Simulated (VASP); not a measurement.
# ReP (Fm-3m) in VASP: a series of runs

The runs below take ReP through single point, with PBE.

Everything below comes from runs of VASP 6.6.1. Logs are shortened: lines on timing, memory, paths and dates and some standing lists are left out, and cuts for length are marked.

## Step 1: The cell of the first run

It takes space group Fm-3m (No. 225, cubic). Conventional cell: a = 4.828 Å, b = 4.828 Å, c = 4.828 Å, α = 90.00°, β = 90.00°, γ = 90.00°. Within 3.2 Å of Re (site symmetry m-3m) lie 6 P at 2.41 Å. P (site symmetry m-3m) has 6 Re at 2.41 Å within 3.2 Å.

## Step 2: Single point, PBE

INCAR

```
SYSTEM = ReP
PREC     = Accurate       ! precision mode
ENCUT    = 600            ! plane-wave cutoff, eV
EDIFF    = 1E-6           ! SCF threshold, eV
ISMEAR   = 0              ! smearing method
SIGMA    = 0.05           ! smearing width, eV
LREAL    = .FALSE.        ! projectors in reciprocal space
LASPH    = .TRUE.         ! aspherical terms in the spheres
NELM     = 120            ! most SCF steps
ALGO     = Normal         ! electronic algorithm
ISIF     = 2              ! what is computed and relaxed
LWAVE    = .FALSE.        ! write WAVECAR
LCHARG   = .TRUE.         ! write CHGCAR
GGA      = PE             ! functional
LELF     = .TRUE.         ! ELF
LVHAR    = .TRUE.       
NBANDS   = 13             ! bands
GGA_COMPAT= .FALSE.
```

KPOINTS

```
Automatic mesh
0
G
  12 12 12
  0 0 0
```

POSCAR

```
ReP
1.0
    0.0000000000      2.4137520683      2.4137520683
    2.4137520683      0.0000000000      2.4137520683
    2.4137520683      2.4137520683      0.0000000000
Re P
1 1
Direct
    0.5000000000      0.5000000000      0.5000000000
    0.0000000000      0.0000000000      0.0000000000
```

Potentials or basis: VASP PAW PBE potentials, release 64 (Re, P).

Command:

```bash
$ cat potpaw_PBE.64/Re/POTCAR potpaw_PBE.64/P/POTCAR > POTCAR
$ mpirun -np 1 vasp_std > vasp.out
```

OUTCAR:

```text
SYSTEM = ReP
   PREC = Accurate
   ENCUT = 600
   EDIFF = 1E-6
   ISMEAR = 0
   LREAL = .FALSE.
   LASPH = .TRUE.
   NELM = 120
   ISIF = 2
   GGA = PE

 ion  position               nearest neighbor table
   1  0.500  0.500  0.500-   2 2.41   2 2.41   2 2.41   2 2.41   2 2.41   2 2.41
   2  0.000  0.000  0.000-   1 2.41   1 2.41   1 2.41   1 2.41   1 2.41   1 2.41

  LATTYP: Found a face centered cubic cell.
 ALAT       =     4.8275041366

  Lattice vectors:

 A1 = (   0.0000000000,   2.4137520683,   2.4137520683)
 A2 = (   2.4137520683,   0.0000000000,   2.4137520683)
 A3 = (   2.4137520683,   2.4137520683,   0.0000000000)

Analysis of symmetry for initial positions (statically):
=====================================================================
 Subroutine PRICEL returns:
 Original cell was already a primitive cell.

 Routine SETGRP: Setting up the symmetry group for a
 face centered cubic supercell.

 Subroutine GETGRP returns: Found 48 space group operations
 (whereof 48 operations were pure point group operations)
 out of a pool of 48 trial point group operations.

The static configuration has the point symmetry O_h .

Analysis of symmetry for dynamics (positions and initial velocities):
=====================================================================
 Subroutine PRICEL returns:
 Original cell was already a primitive cell.

 Routine SETGRP: Setting up the symmetry group for a
 face centered cubic supercell.

 Subroutine GETGRP returns: Found 48 space group operations
 (whereof 48 operations were pure point group operations)
 out of a pool of 48 trial point group operations.

The dynamic configuration has the point symmetry O_h .

 Subroutine INISYM returns: Found 48 space group operations
 (whereof 48 operations are pure point group operations),
 and found     1 'primitive' translations

----------------------------------------------------------------------------------------

                                     Primitive cell

  volume of cell :      28.1260

  direct lattice vectors                    reciprocal lattice vectors
     0.000000000  2.413752068  2.413752068    -0.207146379  0.207146379  0.207146379
     2.413752068  0.000000000  2.413752068     0.207146379 -0.207146379  0.207146379
     2.413752068  2.413752068  0.000000000     0.207146379  0.207146379 -0.207146379

  length of vectors
     3.413560911  3.413560911  3.413560911     0.358788052  0.358788052  0.358788052

  position of ions in fractional coordinates (direct lattice)
     0.500000000  0.500000000  0.500000000
     0.000000000  0.000000000  0.000000000

  ion indices of the primitive-cell ions
   primitive index   ion index
                 1           1
                 2           2

----------------------------------------------------------------------------------------

 KPOINTS: Automatic mesh

Automatic generation of k-mesh.
 Grid dimensions read from file:
 generate k-points for:   12   12   12

 Generating k-lattice:

  Cartesian coordinates                     Fractional coordinates (reciprocal lattice)
    -0.017262198  0.017262198  0.017262198     0.083333333  0.000000000  0.000000000
     0.017262198 -0.017262198  0.017262198     0.000000000  0.083333333  0.000000000
     0.017262198  0.017262198 -0.017262198     0.000000000  0.000000000  0.083333333

  Length of vectors
     0.029899004  0.029899004  0.029899004

  Shift w.r.t. Gamma in fractional coordinates (k-lattice)
     0.000000000  0.000000000  0.000000000

 Subroutine IBZKPT returns following result:
 ===========================================

 Found     72 irreducible k-points:

 Following reciprocal coordinates:
            Coordinates               Weight
  0.000000  0.000000  0.000000      1.000000
  0.083333  0.000000  0.000000      8.000000
  0.166667  0.000000  0.000000      8.000000
  0.250000  0.000000  0.000000      8.000000
  0.333333  0.000000  0.000000      8.000000
  0.416667  0.000000  0.000000      8.000000
[... 16 lines left out ...]
  0.500000  0.166667  0.000000     24.000000
 -0.416667  0.166667  0.000000     24.000000
 [... further k-points ...]
   k-points           NKPTS =     72   k-points in BZ     NKDIM =     72   number of bands    NBANDS=     13
   number of dos      NEDOS =    301   number of ions     NIONS =      2
   total plane-waves  NPLWV =  21952
   dimension x,y,z NGX =    28 NGY =   28 NGZ =   28
   dimension x,y,z NGXF=    56 NGYF=   56 NGZF=   56
   ions per type =               1   1
   NGX,Y,Z   is equivalent  to a cutoff of  13.64, 13.64, 13.64 a.u.
   NGXF,Y,Z  is equivalent  to a cutoff of  27.27, 27.27, 27.27 a.u.
 SYSTEM =  ReP
   PREC   = accura    normal or accurate (medium, high low for compatibility)
   ISTART =      0    job   : 0-new  1-cont  2-samecut
   ICHARG =      2    charge: 1-file 2-atom 10-const
   ISPIN  =      1    spin polarized calculation?
   LNONCOLLINEAR =      F non collinear calculations
   LSORBIT =      F    spin-orbit coupling
   LASPH  =      T    aspherical Exc in radial PAW
   ENCUT  =  600.0 eV  44.10 Ry    6.64 a.u.   6.82  6.82  6.82*2*pi/ulx,y,z
   NELM   =    120;   NELMIN=  2; NELMDL= -5     # of ELM steps
   EDIFF  = 0.1E-05   stopping-criterion for ELM
   LREAL  =      F    real-space projection
   EDIFFG = 0.1E-04   stopping-criterion for IOM
   NSW    =      0    number of steps for IOM
   IBRION =     -1    ionic relax: 0-MD 1-quasi-New 2-CG
   NFREE  =      0    steps in history (QN), initial steepest desc. (CG)
   ISIF   =      2    stress and relaxation
   ISYM   =      2    0-nonsym 1-usesym 2-fastsym
   POTIM  = 0.5000    time-step for ionic-motion
   TEBEG  =    0.0;   TEEND  =   0.0 temperature during run
   PSTRESS=    0.0 pullay stress
   NELECT =      12.0000    total number of electrons
   NUPDOWN=      -1.0000    fix difference up-down
   EMIN   =  10.00;   EMAX   =-10.00  energy-range for DOS
   EFERMI =   0.00;   METHOD = LEGACY
   ISMEAR =     0;   SIGMA  =   0.05  broadening in eV -4-tet -1-fermi 0-gaus
   EFERMI_NEDOS =   21; number of points for ismear=-14 and -15
   IALGO  =     38    algorithm
   IMIX   =      4    mixing-type and parameters
     AMIX     =   0.40;   BMIX     =  1.00
     AMIX_MAG =   1.60;   BMIX_MAG =  1.00
  volume/ion in A,a.u.               =      14.06        94.90
  Fermi-wavevector in a.u.,A,eV,Ry     =   1.232440  2.328975 20.666016  1.518909
  Thomas-Fermi vector in A             =   2.367210
   LORBIT       =      0    0 simple, 1 ext, 2 COOP (PROOUT), +10 PAW based schemes
   GGA     = PE    functional components
   LHFCALC =     F    Hartree Fock is set to
   AEXX    =    0.0000 exact exchange contribution
   IVDW    =     0    specifies the selected vdW correction
   LEPSILON=     F    determine dielectric tensor
   LRPA    =     F    only Hartree local field effects (RPA)
 non-spin polarized calculation
 Gauss-broadening in eV      SIGMA  =   0.05
  energy-cutoff  :      600.00
  volume of cell :       28.13
 maximum number of plane-waves:       960
   NGX = 13   NGY = 13   NGZ = 13

 number of electron      11.9999999 magnetization

 Free energy of the ion-electron system (eV)
  ---------------------------------------------------
  ext. energy  EPLUGINS =         0.00000000
  ---------------------------------------------------
  free energy    TOTEN  =       -16.48590548 eV

  energy without entropy =      -16.48279825  energy(sigma->0) =      -16.48435186

 E-fermi :   9.7618     XC(G=0): -12.6807

 val. band max:        9.7383721592   @ k =   0.1667   0.0833   0.0000
 cond. band min:       9.7759278994   @ k =  -0.4167   0.3333   0.0833
 fundamental gap:      0.0375557402
 Fermi energy:         9.7618043851

 k-point     1 :       0.0000    0.0000    0.0000
  band No.  band energies     occupation
      1      -5.3498      2.00000
      2       6.6411      2.00000
      3       6.6411      2.00000
      4       6.6411      2.00000
      5       7.1186      2.00000
      6       7.1186      2.00000
      7       9.4670      2.00000
      8       9.4670      2.00000
      9       9.4670      2.00000
     10      16.4764      0.00000
     11      18.6270      0.00000
     12      23.7058      0.00000
     13      23.7058      0.00000

 k-point     2 :       0.0833    0.0000    0.0000
  band No.  band energies     occupation
      1      -5.2043      2.00000
      2       6.2634      2.00000
      3       6.4589      2.00000
      4       6.4589      2.00000
      5       6.9080      2.00000
      6       6.9080      2.00000
      7       9.3759      2.00000
      8      10.1705      0.00000
      9      10.1705      0.00000
     10      16.9792      0.00000
     11      18.8680      0.00000
     12      22.9046      0.00000
     13      23.2654      0.00000

 k-point     3 :       0.1667    0.0000    0.0000
  band No.  band energies     occupation
      1      -4.7766      2.00000
      2       5.2688      2.00000
      3       5.6409      2.00000
      4       5.6409      2.00000
      5       7.2406      2.00000
      6       7.2406      2.00000
      7       9.2690      2.00000
      8      11.5639      0.00000
      9      11.5639      0.00000
     10      17.9140      0.00000
     11      19.2115      0.00000
     12      21.9895      0.00000
     13      21.9907      0.00000

 k-point     4 :       0.2500    0.0000    0.0000
  band No.  band energies     occupation
      1      -4.0946      2.00000
      2       3.9568      2.00000
      3       4.8782      2.00000
      4       4.8782      2.00000
      5       7.8322      2.00000
      6       7.8322      2.00000
      7       9.3290      2.00000
      8      13.1539      0.00000
      9      13.1539      0.00000
     10      17.0125      0.00000
     11      20.2946      0.00000
     12      20.2946      0.00000
     13      20.3962      0.00000

 k-point     5 :       0.3333    0.0000    0.0000
  band No.  band energies     occupation
      1      -3.2120      2.00000
      2       2.5696      2.00000
      3       4.3049      2.00000
      4       4.3049      2.00000
      5       8.5567      2.00000
      6       8.5567      2.00000
      7       9.6192      1.99994
      8      14.7222      0.00000
      9      14.7222      0.00000
     10      15.2493      0.00000
     11      18.6781      0.00000
     12      18.6781      0.00000
     13      22.2296      0.00000
[... 257 lines left out ...]
 k-point    22 :       0.4167    0.1667    0.0000
  band No.  band energies     occupation
      1      -2.7682      2.00000
      2       2.2099      2.00000
      3       4.0536      2.00000
      4       4.7096      2.00000
      5       7.7843      2.00000
      6       9.3339      2.00000
      7      10.2958      0.00000
      8      12.8000      0.00000
      9      14.5911      0.00000
     10      16.2683      0.00000
     11      17.5660      0.00000
     12      19.2781      0.00000
     13      21.2090      0.00000

 k-point    23 :       0.5000    0.1667    0.0000
  band No.  band energies     occupation
      1      -2.0830      2.00000
      2       1.4689      2.00000
      3       3.8161      2.00000
      4       4.2931      2.00000
      5       8.5067      2.00000
      6       9.6342      1.99969
      7      10.2136      0.00000
      8      13.7123      0.00000
      9      13.8990      0.00000
     10      15.6406      0.00000
     11      18.2359      0.00000
     12      19.2882      0.00000
     13      20.7071      0.00000

 k-point    24 :      -0.4167    0.1667    0.0000
  band No.  band energies     occupation
      1      -1.8932      2.00000
      2       1.2438      2.00000
      3       3.8400      2.00000
      4       4.0782      2.00000
      5       9.2443      2.00000
      6       9.3227      2.00000
      7       9.9742      0.00000
      8      13.4818      0.00000
      9      14.7315      0.00000
     10      15.0338      0.00000
     11      18.6910      0.00000
     12      19.2806      0.00000
     13      21.0166      0.00000

 [... further k-points ...]

------------------------ aborting loop because EDIFF is reached ----------------------------------------

  FORCE on cell =-STRESS in cart. coord.  units (eV):
  Direction    XX          YY          ZZ          XY          YZ          ZX
  --------------------------------------------------------------------------------------
  -------------------------------------------------------------------------------------
  Total        2.5943984      2.5943984      2.5943984      0.0000000      0.0000000      0.0000000
  in kB      147.7880337    147.7880337    147.7880337      0.0000000      0.0000000      0.0000000
  external PRESSURE =     147.7880337 kB  Pullay stress =       0.0000000 kB

 VOLUME and BASIS-vectors are now :
 -----------------------------------------------------------------------------
  energy-cutoff  :      600.00
  volume of cell :       28.13
      direct lattice vectors                 reciprocal lattice vectors
     0.000000000  2.413752068  2.413752068    -0.207146379  0.207146379  0.207146379
     2.413752068  0.000000000  2.413752068     0.207146379 -0.207146379  0.207146379
     2.413752068  2.413752068  0.000000000     0.207146379  0.207146379 -0.207146379

 POSITION                                       TOTAL-FORCE (eV/Angst)
 -----------------------------------------------------------------------------------
      2.41375      2.41375      2.41375         0.000000      0.000000      0.000000
      0.00000      0.00000      0.00000        -0.000000     -0.000000     -0.000000
 -----------------------------------------------------------------------------------
    total drift:                                0.000000      0.000000      0.000000

  FREE ENERGIE OF THE ION-ELECTRON SYSTEM (eV)
  ---------------------------------------------------
  free  energy   TOTEN  =       -16.4859054819 eV

  energy  without entropy=      -16.4827982480  energy(sigma->0) =      -16.48435186
```

Run time: 63 s. Hardware: 1 thread of Intel Xeon 8259CL, shared host; peak memory 0.18 GiB.

Results:

- Free energy: -16.4859 eV
- Pressure: 14.8 GPa
- Band gap on the k mesh: zero (bands 6 and 7 overlap by 0.82 eV)

Caveat: the cell stands under pressure; spin-orbit coupling is left out, which moves the levels of the heavy elements.

## Step 3: Single point, PBE (14.85 Å³/atom)

This run uses another cell than the first one, of 14.85 Å³/atom.

INCAR

```
SYSTEM = ReP
PREC = Accurate ; ENCUT = 600
EDIFF = 1E-6 ; ISMEAR = 0
SIGMA = 0.05 ; LREAL = .False.
LASPH = .True. ; NELM = 120
ALGO = Normal ; ISIF = 2
LWAVE = .False. ; LCHARG = .False.
GGA = PE ; NBANDS = 13
GGA_COMPAT = .False.
```

KPOINTS

```
Automatic mesh
0
Gamma
  12 12 12
  0 0 0
```

POSCAR

```
ReP
1.0
    0.0000000000      2.4579799456      2.4579799456
    2.4579799456      0.0000000000      2.4579799456
    2.4579799456      2.4579799456      0.0000000000
Re P
1 1
Direct
    0.5000000000      0.5000000000      0.5000000000
    0.0000000000      0.0000000000      0.0000000000
```

Potentials or basis: VASP PAW PBE potentials, release 64 (Re, P).

Command:

```bash
$ cat potpaw_PBE.64/Re/POTCAR potpaw_PBE.64/P/POTCAR > POTCAR
$ mpirun -np 1 vasp_std > vasp.out
```

Run time: 61 s. Hardware: 1 thread of Intel Xeon 8259CL, shared host; peak memory 0.18 GiB.

The run converged. Its results:

```
Free energy            : -16.5598 eV
Pressure               : 0.9 GPa
Band gap on the k mesh : zero (bands 6 and 7 overlap by 0.80 eV)
```

Levels at points of the mesh, in eV from the Fermi level:
| k point | band 4 | band 5 | band 6 | band 7 | band 8 | band 9 |
| --- | --- | --- | --- | --- | --- | --- |
| (0.00, 0.00, 0.00) | -2.83 | -2.41 | -2.41 | -0.29 | -0.29 | -0.29 |
| (0.50, 0.00, 0.00) | -5.57 | -0.22 | -0.22 | 0.59 | 3.34 | 6.24 |
| (0.50, 0.50, 0.00) | -2.51 | -2.51 | -1.30 | 0.49 | 0.53 | 0.53 |

Caveat: spin-orbit coupling is left out, which moves the levels of the heavy elements.

The gap in the log of VASP goes by the Fermi energy; the results here count the filled bands.